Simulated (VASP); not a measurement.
Crystal: Fe.

```
Fe
1.0
    -1.44300    1.44300    1.44300
     1.44300   -1.44300    1.44300
     1.44300    1.44300   -1.44300
Fe
1
Direct
  0.00000 0.00000 0.00000
```

Program: VASP 6.6.1. Alike in all runs: task single point; level PBE+D3(BJ); potentials or basis VASP PAW PBE potentials, release 64 (Fe); spin collinear, ferromagnetic start; cell as given; k mesh 13 × 13 × 13; cutoff (eV) 600; smearing gaussian 0.1 eV.

**Question.** Order these runs on this cell by their pressure, lowest first.
A. fixed moment (μB) 3.5
B. fixed moment (μB) 2.8
C. fixed moment (μB) 2.1
D. fixed moment (μB) 4.2

**Answer.** C (-17.2 GPa), B (-1.5 GPa), A (21.6 GPa), D (57.8 GPa).

Caveats: the total moment is fixed, so each spin has its own Fermi level and the state may be an excited one; the cell stands under pressure (at least some runs); the cell stands under tension (at least some runs).

Time and hardware: 4 timed runs behind this (PBE+D3(BJ) single point) needed 25 to 37 s of wall time each, on one MPI rank of Intel Xeon (Emerald Rapids) or Intel Xeon 8481C. Launch command: `mpirun -np 1 vasp_std > vasp.out`. The hosts were shared with other jobs.
